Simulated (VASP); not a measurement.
# ZrIn (P4/mmm) in VASP: further runs, part 2 of 2

VASP 6.6.1.

## Step 3: Single point, LDA, collinear spin

INCAR reads:

```
PREC = Accurate ; ENCUT = 520
EDIFF = 1E-6 ; ISMEAR = -1
SIGMA = 0.05 ; LREAL = False
LASPH = True ; NELM = 150
ALGO = Normal ; ISIF = 2
LWAVE = False ; LCHARG = False
ISPIN = 2 ; MAGMOM = 0.5 0
LORBIT = 11 ; NUPDOWN = 0.5
LMAXMIX = 4 ; NBANDS = 24
```

KPOINTS reads:

```
Automatic mesh
0
Gamma
  12 12 9
```

POSCAR reads:

```
ZrIn
1.0
    3.1406491600      0.0000000000      0.0000000000
    0.0000000000      3.1406491600      0.0000000000
    0.0000000000      0.0000000000      4.4541007200
Zr In
1 1
Direct
    0.0000000000      0.0000000000      0.0000000000
    0.5000000000      0.5000000000      0.5000000000
```

Potentials or basis: VASP PAW LDA potentials, release 64 (Zr_sv, In_d).

Launch:

```bash
> cat potpaw_LDA.64/Zr_sv/POTCAR potpaw_LDA.64/In_d/POTCAR > POTCAR
> mpirun -np 1 vasp_std > vasp.out
```

Wall time 1.7 min (1 thread of Intel Xeon 8481C, shared host); peak memory 0.32 GiB.

It converged, with:

* Free energy: -13.2540 eV
* Pressure: -5.6 GPa
* Net moment: 0.50 μB per cell
* Site moments: Zr +0.28; In +0.03 μB
* Valence electrons inside the program's atomic spheres: Zr 9.82; In 11.58

Stress tensor (GPa, compression positive):
```
-5.43  0.00  0.00
 0.00 -5.43  0.00
 0.00  0.00 -6.05
```

Caveat: the cell stands under tension; the total moment is fixed, so each spin has its own Fermi level and the state may be an excited one.

## Step 4: Single point, LDA, collinear spin

INCAR reads:

```
  PREC = Accurate
  ENCUT = 520
  EDIFF = 1E-7
  ISMEAR = -1
  SIGMA = 0.05
  LREAL = False
  LASPH = True
  NELM = 150
  ALGO = Normal
  ISIF = 2
  LWAVE = False
  LCHARG = False
  ISPIN = 2
  MAGMOM = 0.5 0
  LORBIT = 11
  NUPDOWN = 0.5
  LMAXMIX = 4
  GGA = CA
  NBANDS = 24
```

KPOINTS is that of step 3.

POSCAR is that of step 3.

Potentials or basis: VASP PAW LDA potentials, release 64 (Zr_sv, In_d).

Launch:

```bash
> cat potpaw_LDA.64/Zr_sv/POTCAR potpaw_LDA.64/In_d/POTCAR > POTCAR
> mpirun -np 1 vasp_std > vasp.out
```

OUTCAR:

```text
PREC = Accurate
   ENCUT = 520
   EDIFF = 1E-7
   ISMEAR = -1
   LREAL = False
   LASPH = True
   NELM = 150
   ISIF = 2
   ISPIN = 2
   LORBIT = 11
   NUPDOWN = 0.5
   GGA = CA

 ion  position               nearest neighbor table
   1  0.000  0.000  0.000-   2 3.15   2 3.15   2 3.15   2 3.15   2 3.15   2 3.15   2 3.15   2 3.15

   2  0.500  0.500  0.500-   1 3.15   1 3.15   1 3.15   1 3.15   1 3.15   1 3.15   1 3.15   1 3.15

  LATTYP: Found a simple tetragonal cell.
[... 1516 lines left out ...]
  external PRESSURE =     -56.1417690 kB  Pullay stress =       0.0000000 kB

 VOLUME and BASIS-vectors are now :
 -----------------------------------------------------------------------------
  energy-cutoff  :      520.00
  volume of cell :       43.93
      direct lattice vectors                 reciprocal lattice vectors
     3.140649160  0.000000000  0.000000000     0.318405511  0.000000000  0.000000000
     0.000000000  3.140649160  0.000000000     0.000000000  0.318405511  0.000000000
     0.000000000  0.000000000  4.454100720     0.000000000  0.000000000  0.224512211

 POSITION                                       TOTAL-FORCE (eV/Angst)
 -----------------------------------------------------------------------------------
      0.00000      0.00000      0.00000         0.000000      0.000000      0.000000
      1.57032      1.57032      2.22705         0.000000      0.000000      0.000000
 -----------------------------------------------------------------------------------
    total drift:                                0.000000      0.000000     -0.000000

  FREE ENERGIE OF THE ION-ELECTRON SYSTEM (eV)
  ---------------------------------------------------
  free  energy   TOTEN  =       -13.2540110353 eV

  energy  without entropy=      -13.2424908745  energy(sigma->0) =      -13.24825095

 total charge

# of ion       s       p       d       tot
------------------------------------------
    1        2.174   5.953   1.692   9.820
    2        0.882   0.854   9.843  11.579
--------------------------------------------------
tot          3.056   6.807  11.535  21.398

 magnetization (x)

# of ion       s       p       d       tot
------------------------------------------
    1        0.008   0.009   0.263   0.280
    2        0.002   0.023   0.008   0.033
--------------------------------------------------
tot          0.010   0.032   0.271   0.313
```

OSZICAR:

```text
N       E                     dE             d eps       ncg     rms          rms(c)
DAV:   1     0.238181505665E+03    0.23818E+03   -0.12178E+04 13888   0.133E+03
DAV:   2     0.427142672234E+01   -0.23391E+03   -0.22272E+03 14416   0.383E+02
DAV:   3    -0.129478368399E+02   -0.17219E+02   -0.16944E+02 16552   0.951E+01
DAV:   4    -0.138115410522E+02   -0.86370E+00   -0.86040E+00 20224   0.176E+01
DAV:   5    -0.138252162396E+02   -0.13675E-01   -0.13673E-01 16736   0.211E+00    0.111E+01
DAV:   6    -0.133345687399E+02    0.49065E+00   -0.58121E-01 16224   0.642E+00    0.434E+00
DAV:   7    -0.132578263315E+02    0.76742E-01   -0.19301E-01 19872   0.367E+00    0.124E+00
DAV:   8    -0.132550931013E+02    0.27332E-02   -0.15335E-02 17528   0.739E-01    0.729E-01
DAV:   9    -0.132542501280E+02    0.84297E-03   -0.12211E-03 16712   0.268E-01    0.337E-01
DAV:  10    -0.132540074324E+02    0.24270E-03   -0.36489E-04 18344   0.176E-01    0.871E-02
DAV:  11    -0.132540119790E+02   -0.45466E-05   -0.46679E-05 17640   0.501E-02    0.226E-02
DAV:  12    -0.132540110574E+02    0.92161E-06   -0.69009E-06 19456   0.253E-02    0.109E-02
DAV:  13    -0.132540110353E+02    0.22021E-07   -0.73360E-07 20336   0.729E-03
   1 F= -.13254011E+02 E0= -.13248251E+02  d E =-.115202E-01  mag=     0.5000
```

Run time: 2.3 min. Hardware: 1 thread of Intel Xeon 8481C, shared host; peak memory 0.32 GiB.

Results:

```yaml
Free_energy: -13.2540 eV
Pressure: -5.6 GPa
Net_moment: 0.50 μB per cell
Site_moments: Zr +0.28; In +0.03 μB
Valence_electrons_inside_the_program's_atomic_spheres: Zr 9.82; In 11.58
```

Stress tensor (GPa, compression positive):
```
-5.41  0.00  0.00
 0.00 -5.41  0.00
 0.00  0.00 -6.03
```

Caveat: the cell stands under tension; the total moment is fixed, so each spin has its own Fermi level and the state may be an excited one.
